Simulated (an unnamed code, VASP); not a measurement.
**Two plane-wave programs on Sc**

```
CELL_PARAMETERS angstrom
1.73332 1.00073 8.37704
-1.73332 1.00073 8.37704
0.00000 -2.00147 8.37704
ATOMIC_POSITIONS crystal
Sc 0.00000 0.00000 0.00000
Sc 0.22222 0.22222 0.22222
Sc 0.77778 0.77778 0.77778
```

Alike in both runs: task relaxation of cell and atoms; functional PBEsol; k mesh 6 × 6 × 6; occupations gaussian, width 0.1 eV; no spin polarisation.

```csv
,VASP,unnamed code
version,VASP 6.6.1,unnamed code
potentials or method,"VASP PAW PBE potentials, release 64 (Sc_sv), cutoff 600 eV","scalar-relativistic, plane waves, PAW"
valence electrons in the cell,33,33
```

|  | VASP | unnamed code | unnamed code less VASP |
| --- | --- | --- | --- |
| gap on the k mesh at the Fermi level, each at its own relaxed structure (eV) | none | none | - |
| relaxed volume (Å³/atom) | 23.66 | 23.57 | -0.086 |
| relaxed length of the cell vector where the two differ most in proportion (Å) | 7.887 | 7.891 | +0.0040 |

VASP's potentials were made for PBE, not for PBEsol. A gap of «none» marks a metal or a gap that the smearing closes.

Noted on VASP's run: the volume moved by over 15 %.
